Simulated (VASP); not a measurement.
# TaMo2C3 (P-3m1) in VASP: single point with PBE

Aim: the single point of TaMo2C3 with PBE.

All numbers are computed with VASP 6.6.1; they aren't measurements. Logs are shortened: lines on timing, memory, paths and dates and some standing lists are left out, and cuts for length are marked.

**1. The cell of the first run**

Symmetry: P-3m1, No. 164, trigonal system. Conventional cell: a = 3.117 Å, b = 3.117 Å, c = 7.686 Å, α = 90.00°, β = 90.00°, γ = 120.00°. Within 2.9 Å of Ta (site symmetry -3m) lie 6 C at 2.21 Å. Within 2.9 Å of Mo (site symmetry 3m) lie 6 C at 2.19 to 2.22 Å. Within 2.9 Å of C (site symmetry -3m) lie 6 Mo at 2.22 Å. Within 2.9 Å of C (site symmetry 3m) lie 3 Mo at 2.19 Å and 3 Ta at 2.21 Å.

**2. Single point, PBE**

File INCAR:

```
SYSTEM = TaMo2C3
  PREC = Accurate
  ENCUT = 600
  EDIFF = 1E-6
  ISMEAR = 1
  SIGMA = 0.15
  LREAL = .FALSE.
  LASPH = .TRUE.
  NELM = 120
  ALGO = Normal
  ISIF = 2
  LWAVE = .FALSE.
  LCHARG = .TRUE.
  GGA = PE
  LELF = .TRUE.
  LVHAR = .TRUE.
  NBANDS = 34
  GGA_COMPAT = .FALSE.
```

File KPOINTS:

```
regular mesh
0
G
  7 7 3
  0 0 0
```

File POSCAR:

```
TaMo2C3
1.0
    3.1166000000      0.0000000000      0.0000000000
   -1.5583000000      2.6990547734      0.0000000000
    0.0000000000      0.0000000000      7.6863000000
Ta Mo C
1 2 3
Direct
    0.0000000000      0.0000000000      0.0000000000
    0.3333333333      0.6666666667      0.6692000000
    0.6666666667      0.3333333333      0.3308000000
    0.0000000000      0.0000000000      0.5000000000
    0.3333333333      0.6666666667      0.1679000000
    0.6666666667      0.3333333333      0.8321000000
```

Potentials or basis: VASP PAW PBE potentials, release 64 (Ta_pv, Mo_sv, C).

Run with:

```
$ cat potpaw_PBE.64/Ta_pv/POTCAR potpaw_PBE.64/Mo_sv/POTCAR potpaw_PBE.64/C/POTCAR > POTCAR
$ mpirun -np 1 vasp_std > vasp.out
```

OUTCAR:

```text
SYSTEM = TaMo2C3
   PREC = Accurate
   ENCUT = 600
   EDIFF = 1E-6
   ISMEAR = 1
   LREAL = .FALSE.
   LASPH = .TRUE.
   NELM = 120
   ISIF = 2
   GGA = PE

 ion  position               nearest neighbor table
   1  0.000  0.000  0.000-   5 2.21   6 2.21   5 2.21   6 2.21   6 2.21   5 2.21   2 3.11   3 3.11
                             2 3.11   3 3.11   2 3.11   3 3.11
   2  0.333  0.667  0.669-   6 2.19   6 2.19   6 2.19   4 2.22   4 2.22   4 2.22   1 3.11   1 3.11
                             1 3.11   3 3.16   3 3.16   3 3.16
   3  0.667  0.333  0.331-   5 2.19   5 2.19   5 2.19   4 2.22   4 2.22   4 2.22   1 3.11   1 3.11
                             1 3.11   2 3.16   2 3.16   2 3.16
   4  0.000  0.000  0.500-   2 2.22   3 2.22   2 2.22   3 2.22   3 2.22   2 2.22
   5  0.333  0.667  0.168-   3 2.19   3 2.19   3 2.19   1 2.21   1 2.21   1 2.21
   6  0.667  0.333  0.832-   2 2.19   2 2.19   2 2.19   1 2.21   1 2.21   1 2.21

  LATTYP: Found a hexagonal cell.
 ALAT       =     3.1166000000
 C/A-ratio  =     2.4662452673

  Lattice vectors:

 A1 = (   3.1166000000,   0.0000000000,   0.0000000000)
 A2 = (  -1.5583000000,   2.6990547734,   0.0000000000)
 A3 = (   0.0000000000,   0.0000000000,   7.6863000000)

Analysis of symmetry for initial positions (statically):
=====================================================================
 Subroutine PRICEL returns:
 Original cell was already a primitive cell.

 Routine SETGRP: Setting up the symmetry group for a
 hexagonal supercell.

 Subroutine GETGRP returns: Found 12 space group operations
 (whereof 12 operations were pure point group operations)
 out of a pool of 24 trial point group operations.

The static configuration has the point symmetry D_3d.

Analysis of symmetry for dynamics (positions and initial velocities):
=====================================================================
 Subroutine PRICEL returns:
 Original cell was already a primitive cell.

 Routine SETGRP: Setting up the symmetry group for a
 hexagonal supercell.

 Subroutine GETGRP returns: Found 12 space group operations
 (whereof 12 operations were pure point group operations)
 out of a pool of 24 trial point group operations.

The dynamic configuration has the point symmetry D_3d.

 Subroutine INISYM returns: Found 12 space group operations
 (whereof 12 operations are pure point group operations),
 and found     1 'primitive' translations

----------------------------------------------------------------------------------------

                                     Primitive cell

  volume of cell :      64.6562

  direct lattice vectors                    reciprocal lattice vectors
     3.116600000  0.000000000  0.000000000     0.320862478  0.185250038  0.000000000
    -1.558300000  2.699054773  0.000000000     0.000000000  0.370500076  0.000000000
     0.000000000  0.000000000  7.686300000     0.000000000  0.000000000  0.130101609

  length of vectors
     3.116600000  3.116600000  7.686300000     0.370500076  0.370500076  0.130101609

  position of ions in fractional coordinates (direct lattice)
     0.000000000  0.000000000  0.000000000
     0.333333333  0.666666667  0.669200000
     0.666666667  0.333333333  0.330800000
     0.000000000  0.000000000  0.500000000
     0.333333333  0.666666667  0.167900000
     0.666666667  0.333333333  0.832100000

  ion indices of the primitive-cell ions
   primitive index   ion index
                 1           1
                 2           2
                 3           3
                 4           4
                 5           5
                 6           6

----------------------------------------------------------------------------------------

 KPOINTS: regular mesh

Automatic generation of k-mesh.
 Grid dimensions read from file:
 generate k-points for:    7    7    3

 Generating k-lattice:

  Cartesian coordinates                     Fractional coordinates (reciprocal lattice)
     0.045837497  0.026464291  0.000000000     0.142857143  0.000000000  0.000000000
     0.000000000  0.052928582  0.000000000     0.000000000  0.142857143  0.000000000
     0.000000000  0.000000000  0.043367203     0.000000000  0.000000000  0.333333333

  Length of vectors
     0.052928582  0.052928582  0.043367203

  Shift w.r.t. Gamma in fractional coordinates (k-lattice)
     0.000000000  0.000000000  0.000000000

 Subroutine IBZKPT returns following result:
 ===========================================

 Found     20 irreducible k-points:

 Following reciprocal coordinates:
            Coordinates               Weight
  0.000000  0.000000  0.000000      1.000000
  0.142857  0.000000  0.000000      6.000000
  0.285714 -0.000000  0.000000      6.000000
  0.428571  0.000000  0.000000      6.000000
  0.142857  0.142857  0.000000      6.000000
  0.285714  0.142857  0.000000     12.000000
[... 12 lines left out ...]
  0.428571  0.142857  0.333333     12.000000
  0.285714  0.285714  0.333333     12.000000
   k-points           NKPTS =     20   k-points in BZ     NKDIM =     20   number of bands    NBANDS=     34
   number of dos      NEDOS =    301   number of ions     NIONS =      6
   total plane-waves  NPLWV =  50176
   dimension x,y,z NGX =    28 NGY =   28 NGZ =   64
   dimension x,y,z NGXF=    56 NGYF=   56 NGZF=  128
   ions per type =               1   2   3
   NGX,Y,Z   is equivalent  to a cutoff of  14.94, 14.94, 13.84 a.u.
   NGXF,Y,Z  is equivalent  to a cutoff of  29.87, 29.87, 27.68 a.u.
 SYSTEM =  TaMo2C3
   PREC   = accura    normal or accurate (medium, high low for compatibility)
   ISTART =      0    job   : 0-new  1-cont  2-samecut
   ICHARG =      2    charge: 1-file 2-atom 10-const
   ISPIN  =      1    spin polarized calculation?
   LNONCOLLINEAR =      F non collinear calculations
   LSORBIT =      F    spin-orbit coupling
   LASPH  =      T    aspherical Exc in radial PAW
   ENCUT  =  600.0 eV  44.10 Ry    6.64 a.u.   6.22  6.22 15.35*2*pi/ulx,y,z
   NELM   =    120;   NELMIN=  2; NELMDL= -5     # of ELM steps
   EDIFF  = 0.1E-05   stopping-criterion for ELM
   LREAL  =      F    real-space projection
[... 7 lines left out ...]
   TEBEG  =    0.0;   TEEND  =   0.0 temperature during run
   PSTRESS=    0.0 pullay stress
   NELECT =      51.0000    total number of electrons
   NUPDOWN=      -1.0000    fix difference up-down
   EMIN   =  10.00;   EMAX   =-10.00  energy-range for DOS
   EFERMI =   0.00;   METHOD = LEGACY
   ISMEAR =     1;   SIGMA  =   0.15  broadening in eV -4-tet -1-fermi 0-gaus
   EFERMI_NEDOS =   21; number of points for ismear=-14 and -15
   IALGO  =     38    algorithm
   IMIX   =      4    mixing-type and parameters
     AMIX     =   0.40;   BMIX     =  1.00
     AMIX_MAG =   1.60;   BMIX_MAG =  1.00
  volume/ion in A,a.u.               =      10.78        72.72
  Fermi-wavevector in a.u.,A,eV,Ry     =   1.512614  2.858426 31.130156  2.288002
  Thomas-Fermi vector in A             =   2.622515
   LORBIT       =      0    0 simple, 1 ext, 2 COOP (PROOUT), +10 PAW based schemes
   GGA     = PE    functional components
   LHFCALC =     F    Hartree Fock is set to
   AEXX    =    0.0000 exact exchange contribution
   IVDW    =     0    specifies the selected vdW correction
   LEPSILON=     F    determine dielectric tensor
   LRPA    =     F    only Hartree local field effects (RPA)
 non-spin polarized calculation
 Methfessel and Paxton  Order N= 1 SIGMA  =   0.15
  energy-cutoff  :      600.00
  volume of cell :       64.66
 maximum number of plane-waves:      2191
 NGX is ok and might be reduce to    28

 number of electron      51.0000001 magnetization

 Free energy of the ion-electron system (eV)
  ---------------------------------------------------
  ext. energy  EPLUGINS =         0.00000000
  ---------------------------------------------------
  free energy    TOTEN  =       -61.85767030 eV

  energy without entropy =      -61.85954169  energy(sigma->0) =      -61.85829410

 E-fermi :  11.0539     XC(G=0): -13.3536

 val. band max:       11.0209251347   @ k =   0.0000   0.0000   0.3333
 cond. band min:      11.0781592653   @ k =   0.4286   0.1429   0.0000
 fundamental gap:      0.0572341306
 Fermi energy:        11.0538509473

 k-point     1 :       0.0000    0.0000    0.0000
  band No.  band energies     occupation
      1     -50.8792      2.00000
      2     -50.8485      2.00000
      3     -25.1529      2.00000
      4     -24.9906      2.00000
      5     -24.7724      2.00000
      6     -24.7724      2.00000
[... 26 lines left out ...]
     33      12.1946     -0.00000
     34      12.8383     -0.00000

 k-point     2 :       0.1429    0.0000    0.0000
  band No.  band energies     occupation
      1     -50.8686      2.00000
      2     -50.8405      2.00000
      3     -25.1320      2.00000
      4     -24.9904      2.00000
      5     -24.8479      2.00000
      6     -24.8285      2.00000
[... 26 lines left out ...]
     33      13.5431     -0.00000
     34      13.7976     -0.00000

 k-point     3 :       0.2857   -0.0000    0.0000
  band No.  band energies     occupation
      1     -50.8440      2.00000
      2     -50.8232      2.00000
      3     -25.1130      2.00000
      4     -25.0987      2.00000
      5     -25.0015      2.00000
      6     -24.8868      2.00000
[... 26 lines left out ...]
     33      14.5800      0.00000
     34      15.0369      0.00000
[... 556 lines left out ...]
 k-point    19 :       0.4286    0.1429    0.3333
  band No.  band energies     occupation
      1     -50.8160      2.00000
      2     -50.8078      2.00000
      3     -25.2472      2.00000
      4     -25.1903      2.00000
      5     -24.9850      2.00000
      6     -24.9606      2.00000
[... 26 lines left out ...]
     33      14.6631      0.00000
     34      15.2500      0.00000

 k-point    20 :       0.2857    0.2857    0.3333
  band No.  band energies     occupation
      1     -50.8127      2.00000
      2     -50.8070      2.00000
      3     -25.1763      2.00000
      4     -25.1459      2.00000
      5     -25.0590      2.00000
      6     -25.0025      2.00000
[... 26 lines left out ...]
     33      15.1889      0.00000
     34      15.7151      0.00000

------------------------ aborting loop because EDIFF is reached ----------------------------------------

  FORCE on cell =-STRESS in cart. coord.  units (eV):
  Direction    XX          YY          ZZ          XY          YZ          ZX
  --------------------------------------------------------------------------------------
  -------------------------------------------------------------------------------------
  Total       -0.6753280     -0.6753280     -1.6128968      0.0000000     -0.0000000      0.0000000
  in kB      -16.7345967    -16.7345967    -39.9675080      0.0000000     -0.0000000      0.0000000
  external PRESSURE =     -24.4789005 kB  Pullay stress =       0.0000000 kB

 VOLUME and BASIS-vectors are now :
 -----------------------------------------------------------------------------
  energy-cutoff  :      600.00
  volume of cell :       64.66
      direct lattice vectors                 reciprocal lattice vectors
     3.116600000  0.000000000  0.000000000     0.320862478  0.185250038  0.000000000
    -1.558300000  2.699054773  0.000000000     0.000000000  0.370500076  0.000000000
     0.000000000  0.000000000  7.686300000     0.000000000  0.000000000  0.130101609

 POSITION                                       TOTAL-FORCE (eV/Angst)
 -----------------------------------------------------------------------------------
      0.00000      0.00000      0.00000        -0.000000      0.000000     -0.000000
     -0.00000      1.79937      5.14367        -0.000000      0.000000      0.081507
      1.55830      0.89968      2.54263         0.000000     -0.000000     -0.081507
      0.00000      0.00000      3.84315        -0.000000      0.000000     -0.000000
     -0.00000      1.79937      1.29053        -0.000000     -0.000000      0.184627
      1.55830      0.89968      6.39577        -0.000000      0.000000     -0.184627
 -----------------------------------------------------------------------------------
    total drift:                                0.000000      0.000000     -0.000000

  FREE ENERGIE OF THE ION-ELECTRON SYSTEM (eV)
  ---------------------------------------------------
  free  energy   TOTEN  =       -61.8576703019 eV

  energy  without entropy=      -61.8595416901  energy(sigma->0) =      -61.85829410
```

Wall time 63 s (1 thread of Intel Xeon 8481C, shared host); peak memory 0.24 GiB.

What came out:

| Item | Value |
| --- | --- |
| Free energy | -61.8577 eV |
| Pressure | -2.4 GPa |
| Largest force | 0.185 eV/Å |
| Band gap on the k mesh | zero (an odd number of electrons rules out a gap without spin polarisation) |

Forces in eV/Å, atoms in the order of the input:
```
Ta   0.000  0.000  0.000
Mo   0.000  0.000  0.082
Mo   0.000  0.000 -0.082
C    0.000  0.000  0.000
C    0.000  0.000  0.185
C    0.000  0.000 -0.185
```

Caveat: spin-orbit coupling is left out, which moves the levels of the heavy elements; an odd number of electrons without spin polarisation forces a metal; a magnetic or distorted state may lie lower.

The gap in the log of VASP goes by the Fermi energy; the results here count the filled bands.